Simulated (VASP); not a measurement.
# CaSe (P6_3/mmc) in VASP: G0W0 quasiparticle levels with PBE

Aim: the G0W0 quasiparticle levels of CaSe with PBE.

Program: VASP 6.6.1. These are calculated values, not measurements. Logs are shortened: lines on timing, memory, paths and dates and some standing lists are left out, and cuts for length are marked.

### Step 1. The cell of the first run

The structure is hexagonal, space group P6_3/mmc (No. 194). The conventional cell has a = 4.132 Å, b = 4.132 Å, c = 7.163 Å, α = 90.00°, β = 90.00°, γ = 120.00°. Ca (site symmetry -3m) has 6 Se at 2.98 Å and 2 Ca at 3.58 Å within 3.9 Å. Within 3.9 Å of Se (site symmetry -6m2) lie 6 Ca at 2.98 Å.

### Step 2. G0W0 quasiparticle levels, PBE

The input, POSCAR:

```
CaSe
1.0
    4.1316821780      0.0000000000      0.0000000000
   -2.0658410890      3.5781417265      0.0000000000
    0.0000000000      0.0000000000      7.1625032105
Ca Se
2 2
Direct
    0.0000000000      0.0000000000      0.0000000000
    0.0000000000      0.0000000000      0.5000000000
    0.3333333333      0.6666666667      0.2500000000
    0.6666666667      0.3333333333      0.7500000000
```

The input, INCAR.step1:

```
  PREC = Accurate
  ENCUT = 500
  EDIFF = 1E-8
  ISMEAR = 0
  SIGMA = 0.01
  LREAL = False
  LASPH = True
  NELM = 60
  ALGO = Normal
  LWAVE = True
  LCHARG = False
  GGA = PE
```

The input, INCAR.step2:

```
  PREC = Accurate
  ENCUT = 500
  EDIFF = 1E-8
  ISMEAR = 0
  SIGMA = 0.01
  LREAL = False
  LASPH = True
  NELM = 1
  ALGO = Exact
  LWAVE = True
  LCHARG = False
  GGA = PE
  NBANDS = 76
  LOPTICS = True
  ISTART = 1
```

The input, INCAR.step3:

```
  PREC = Accurate
  ENCUT = 500
  EDIFF = 1E-8
  ISMEAR = 0
  SIGMA = 0.01
  LREAL = False
  LASPH = True
  ALGO = EVGW0
  LWAVE = False
  LCHARG = False
  GGA = PE
  NELMGW = 1
  NBANDS = 76
  ENCUTGW = 100.0
  NOMEGA = 48
  PRECFOCK = Fast
  ISTART = 1
  NBANDSGW = 24
```

The input, KPOINTS:

```
regular mesh
0
Gamma
  6 6 2
```

Potentials or basis: VASP PAW PBE potentials, release 64 (Ca_sv_GW, Se_GW).

The run is started by

```
cat potpaw_PBE.64/Ca_sv_GW/POTCAR potpaw_PBE.64/Se_GW/POTCAR > POTCAR
cp INCAR.step1 INCAR
mpirun -np 1 vasp_std > vasp.out
cp INCAR.step2 INCAR
mpirun -np 1 vasp_std > vasp.out
cp INCAR.step3 INCAR
mpirun -np 1 vasp_std > vasp.out
```

OUTCAR:

```text
PREC = Accurate
   ENCUT = 500
   EDIFF = 1E-8
   ISMEAR = 0
   LREAL = False
   LASPH = True
   GGA = PE
   NELMGW = 1
   ENCUTGW = 100.0
   PRECFOCK = Fast
   ISTART = 1

 ion  position               nearest neighbor table
   1  0.000  0.000  0.000-   3 2.98   4 2.98   3 2.98   4 2.98   4 2.98   3 2.98
   2  0.000  0.000  0.500-   3 2.98   4 2.98   3 2.98   4 2.98   4 2.98   3 2.98
   3  0.333  0.667  0.250-   1 2.98   2 2.98   1 2.98   2 2.98   1 2.98   2 2.98
   4  0.667  0.333  0.750-   1 2.98   2 2.98   1 2.98   2 2.98   1 2.98   2 2.98

  LATTYP: Found a hexagonal cell.
 ALAT       =     4.1316821780
 C/A-ratio  =     1.7335561890

  Lattice vectors:

 A1 = (   4.1316821780,   0.0000000000,   0.0000000000)
 A2 = (  -2.0658410890,   3.5781417265,   0.0000000000)
 A3 = (   0.0000000000,   0.0000000000,   7.1625032105)

Analysis of symmetry for initial positions (statically):
=====================================================================
 Subroutine PRICEL returns:
 Original cell was already a primitive cell.

 Routine SETGRP: Setting up the symmetry group for a
 hexagonal supercell.

 Subroutine GETGRP returns: Found 24 space group operations
 (whereof 12 operations were pure point group operations)
 out of a pool of 24 trial point group operations.

The static configuration has the point symmetry D_3d.
 The point group associated with its full space group is D_6h.

Analysis of symmetry for dynamics (positions and initial velocities):
=====================================================================
 Subroutine PRICEL returns:
 Original cell was already a primitive cell.

 Routine SETGRP: Setting up the symmetry group for a
 hexagonal supercell.

 Subroutine GETGRP returns: Found 24 space group operations
 (whereof 12 operations were pure point group operations)
 out of a pool of 24 trial point group operations.

The dynamic configuration has the point symmetry D_3d.
 The point group associated with its full space group is D_6h.

 Subroutine INISYM returns: Found 24 space group operations
 (whereof 12 operations are pure point group operations),
 and found     1 'primitive' translations

----------------------------------------------------------------------------------------

                                     Primitive cell

  volume of cell :     105.8886

  direct lattice vectors                    reciprocal lattice vectors
     4.131682178  0.000000000  0.000000000     0.242032169  0.139737338  0.000000000
    -2.065841089  3.578141727  0.000000000     0.000000000  0.279474676  0.000000000
     0.000000000  0.000000000  7.162503210     0.000000000  0.000000000  0.139615993

  length of vectors
     4.131682178  4.131682178  7.162503210     0.279474676  0.279474676  0.139615993

  position of ions in fractional coordinates (direct lattice)
     0.000000000  0.000000000  0.000000000
     0.000000000  0.000000000  0.500000000
     0.333333333  0.666666667  0.250000000
     0.666666667  0.333333333  0.750000000

  ion indices of the primitive-cell ions
   primitive index   ion index
                 1           1
                 2           2
                 3           3
                 4           4

----------------------------------------------------------------------------------------

 KPOINTS: regular mesh

Automatic generation of k-mesh.
 Grid dimensions read from file:
 generate k-points for:    6    6    2

 Generating k-lattice:

  Cartesian coordinates                     Fractional coordinates (reciprocal lattice)
     0.040338695  0.023289556  0.000000000     0.166666667  0.000000000  0.000000000
     0.000000000  0.046579113  0.000000000     0.000000000  0.166666667  0.000000000
     0.000000000  0.000000000  0.069807997     0.000000000  0.000000000  0.500000000

  Length of vectors
     0.046579113  0.046579113  0.069807997

  Shift w.r.t. Gamma in fractional coordinates (k-lattice)
     0.000000000  0.000000000  0.000000000

 Subroutine IBZKPT returns following result:
 ===========================================

 Found     14 irreducible k-points:

 Following reciprocal coordinates:
            Coordinates               Weight
  0.000000  0.000000  0.000000      1.000000
  0.166667 -0.000000  0.000000      6.000000
  0.333333 -0.000000  0.000000      6.000000
  0.500000 -0.000000  0.000000      3.000000
  0.166667  0.166667  0.000000      6.000000
  0.333333  0.166667  0.000000     12.000000
  0.333333  0.333333  0.000000      2.000000
  0.000000  0.000000  0.500000      1.000000
  0.166667 -0.000000  0.500000      6.000000
  0.333333 -0.000000  0.500000      6.000000
  0.500000 -0.000000  0.500000      3.000000
  0.166667  0.166667  0.500000      6.000000
  0.333333  0.166667  0.500000     12.000000
  0.333333  0.333333  0.500000      2.000000
   k-points           NKPTS =     14   k-points in BZ     NKDIM =     72   number of bands    NBANDS=     76
   number of dos      NEDOS =    301   number of ions     NIONS =      4
   total plane-waves  NPLWV =  48600
   dimension x,y,z NGX =    30 NGY =   30 NGZ =   54
   dimension x,y,z NGXF=    60 NGYF=   60 NGZF=  108
   ions per type =               2   2
   NGX,Y,Z   is equivalent  to a cutoff of  12.07, 12.07, 12.53 a.u.
   NGXF,Y,Z  is equivalent  to a cutoff of  24.14, 24.14, 25.07 a.u.
 SYSTEM =  unknown system
   PREC   = accura    normal or accurate (medium, high low for compatibility)
   ISTART =      1    job   : 0-new  1-cont  2-samecut
   ICHARG =      0    charge: 1-file 2-atom 10-const
   ISPIN  =      1    spin polarized calculation?
   LNONCOLLINEAR =      F non collinear calculations
   LSORBIT =      F    spin-orbit coupling
   LASPH  =      T    aspherical Exc in radial PAW
   ENCUT  =  500.0 eV  36.75 Ry    6.06 a.u.   7.53  7.53 13.06*2*pi/ulx,y,z
   NELM   =     60;   NELMIN=  2; NELMDL=  0     # of ELM steps
   EDIFF  = 0.1E-07   stopping-criterion for ELM
   LREAL  =      F    real-space projection
   EDIFFG = 0.1E-06   stopping-criterion for IOM
   NSW    =      0    number of steps for IOM
   IBRION =     -1    ionic relax: 0-MD 1-quasi-New 2-CG
   NFREE  =      0    steps in history (QN), initial steepest desc. (CG)
   ISIF   =      0    stress and relaxation
   ISYM   =      3    0-nonsym 1-usesym 2-fastsym
   POTIM  = 0.5000    time-step for ionic-motion
   TEBEG  =    0.0;   TEEND  =   0.0 temperature during run
   PSTRESS=    0.0 pullay stress
   NELECT =      32.0000    total number of electrons
   NUPDOWN=      -1.0000    fix difference up-down
   EMIN   =  10.00;   EMAX   =-10.00  energy-range for DOS
   EFERMI =   0.00;   METHOD = LEGACY
   ISMEAR =     0;   SIGMA  =   0.01  broadening in eV -4-tet -1-fermi 0-gaus
   EFERMI_NEDOS =   21; number of points for ismear=-14 and -15
   IALGO  =     38    algorithm
   IMIX   =      4    mixing-type and parameters
     AMIX     =   0.40;   BMIX     =  1.00
     AMIX_MAG =   1.60;   BMIX_MAG =  1.00
  volume/ion in A,a.u.               =      26.47       178.64
  Fermi-wavevector in a.u.,A,eV,Ry     =   1.098605  2.076063 16.421332  1.206934
  Thomas-Fermi vector in A             =   2.234986
   LORBIT       =      0    0 simple, 1 ext, 2 COOP (PROOUT), +10 PAW based schemes
   GGA     = PE    functional components
   LHFCALC =     T    Hartree Fock is set to
   PRECFOCK=fast      Normal, Fast or Accurate (Low or Medium for compatibility)
   ENCUT4O =  -1.0   cutoff for four orbital integrals eV
   NKREDX  =     1    reduce k-point grid by
   NKREDY  =     1    reduce k-point grid by
   NKREDZ  =     1    reduce k-point grid by
   AEXX    =    1.0000 exact exchange contribution
   HFSCREEN=    0.0000 screening length (either q_TF or 0.3 A-1)
   HFSCREENC=   0.0000 screening length for correlation (either q_TF or 0.3 A-1)
   ENCUTFOCK=  -1.0 apply spherical cutoff to Coloumb kernel
   IVDW    =     0    specifies the selected vdW correction
   LEPSILON=     F    determine dielectric tensor
   LRPA    =     F    only Hartree local field effects (RPA)
   LRPAFORCE           =     F    calculate RPA forces
   ENCUTGW             = 100.0    cutoff for response function in eV
   ENCUTGWSOFT         =  80.0    soft cutoff for Coulomb kernel in GW response function in eV
   ENCUTLF             =  -1.0    cutoff for local field effects
   NELMGW              =     1    number of iterations in solving QP/BSE equation
   NELMHF              =     1    number of iterations in the inner HF iteration
   NKREDLFX            =     1    NKREDLFY  =   1   NKREDLFZ  =   1
 non-spin polarized calculation
 Gauss-broadening in eV      SIGMA  =   0.01
  energy-cutoff  :      500.00
  volume of cell :      105.89
 maximum number of plane-waves:      2714
  NGX = 18; NGY = 18; NGZ = 32
   NGX = 15   NGY = 15   NGZ = 27
 maximum number of plane-waves:       252
 NGX is ok and might be reduce to    14

 QP shifts <psi_nk| G(iteration)W_0 |psi_nk>: iteration 1
 for sc-GW calculations column KS-energies equals QP-energies in previous step
 and V_xc(KS)=  KS-energies - (<T + V_ion + V_H > + <T+V_H+V_ion>^1  + <V_x>^1)

 k-point   1 :       0.0000    0.0000    0.0000
  band No.  KS-energies  QP-energies   sigma(KS)   V_xc(KS)     V^pw_x(r,r')   Z            occupation Imag(sigma)

      1     -36.3854     -37.7701     -23.1178     -20.7242     -34.4455       0.5785       2.0000       1.1227
      2     -36.3698     -37.7800     -23.1376     -20.7441     -34.4612       0.5892       2.0000       1.1236
      3     -17.5429     -19.1430     -21.9875     -19.6521     -27.6668       0.6852       2.0000       0.5516
      4     -17.3802     -19.0658     -22.3289     -19.9329     -27.8505       0.7035       2.0000       0.4428
      5     -17.3802     -19.0658     -22.3289     -19.9329     -27.8505       0.7035       2.0000       0.4428
      6     -17.3578     -19.0481     -22.3610     -19.9694     -27.8750       0.7067       2.0000       0.4345
[... 16 lines left out ...]
     23       8.2318       8.8766      -7.4729      -8.2798      -4.2228       0.7991       0.0000      -0.1925
     24       9.2064      11.7824     -11.7038     -15.2014      -7.2200       0.7365       0.0000      -0.3463

 k-point   2 :       0.1667   -0.0000    0.0000
  band No.  KS-energies  QP-energies   sigma(KS)   V_xc(KS)     V^pw_x(r,r')   Z            occupation Imag(sigma)

      1     -36.3842     -37.7719     -23.1184     -20.7264     -34.4471       0.5801       2.0000       1.1237
      2     -36.3686     -37.7827     -23.1389     -20.7460     -34.4625       0.5909       2.0000       1.1253
      3     -17.5340     -19.1465     -22.0204     -19.6738     -27.6809       0.6872       2.0000       0.5362
      4     -17.4045     -19.0672     -22.2722     -19.8818     -27.8174       0.6956       2.0000       0.4620
      5     -17.3851     -19.0657     -22.3225     -19.9241     -27.8459       0.7007       2.0000       0.4444
      6     -17.3759     -19.0589     -22.3319     -19.9356     -27.8519       0.7023       2.0000       0.4404
[... 16 lines left out ...]
     23       9.1422      11.6788     -11.6010     -15.0326      -7.1380       0.7392       0.0000      -0.3427
     24       9.1777      11.6396     -11.5979     -14.9042      -7.3470       0.7446       0.0000      -0.3205
[... 306 lines left out ...]
     23       9.2630      11.7096     -11.3386     -14.6623      -6.7972       0.7361       0.0000      -0.3618
     24       9.2630      11.7096     -11.3386     -14.6623      -6.7972       0.7361       0.0000      -0.3618

 k-point  14 :       0.3333    0.3333    0.5000
  band No.  KS-energies  QP-energies   sigma(KS)   V_xc(KS)     V^pw_x(r,r')   Z            occupation Imag(sigma)

      1     -36.3720     -37.7854     -23.1319     -20.7431     -34.4596       0.5917       2.0000       1.1292
      2     -36.3720     -37.7854     -23.1319     -20.7431     -34.4596       0.5917       2.0000       1.1292
      3     -17.4300     -19.0764     -22.2061     -19.8280     -27.7760       0.6923       2.0000       0.4812
      4     -17.4300     -19.0764     -22.2061     -19.8280     -27.7760       0.6923       2.0000       0.4812
      5     -17.4218     -19.0930     -22.2636     -19.8511     -27.8005       0.6927       2.0000       0.4580
      6     -17.4218     -19.0930     -22.2636     -19.8511     -27.8005       0.6927       2.0000       0.4580
[... 16 lines left out ...]
     23       9.0403      11.5666     -11.6720     -15.0463      -7.5197       0.7487       0.0000      -0.2983
     24       9.0403      11.5666     -11.6720     -15.0463      -7.5197       0.7487       0.0000      -0.2983
```

Run time: 24 min. Hardware: 1 thread of Intel Xeon 6975P-C, shared host; peak memory 2.2 GiB.

What came out:

```
Band gap on the k mesh, mean-field level : 2.20 eV, indirect (least direct gap 2.43 eV)
Quasiparticle gap                        : 3.86 eV
Least direct quasiparticle gap           : 4.28 eV
```

Caveat: the k points lie up to 0.44 Å⁻¹ apart; bands, screening cutoff and mesh are small and nothing is extrapolated, so the quasiparticle values aren't converged.
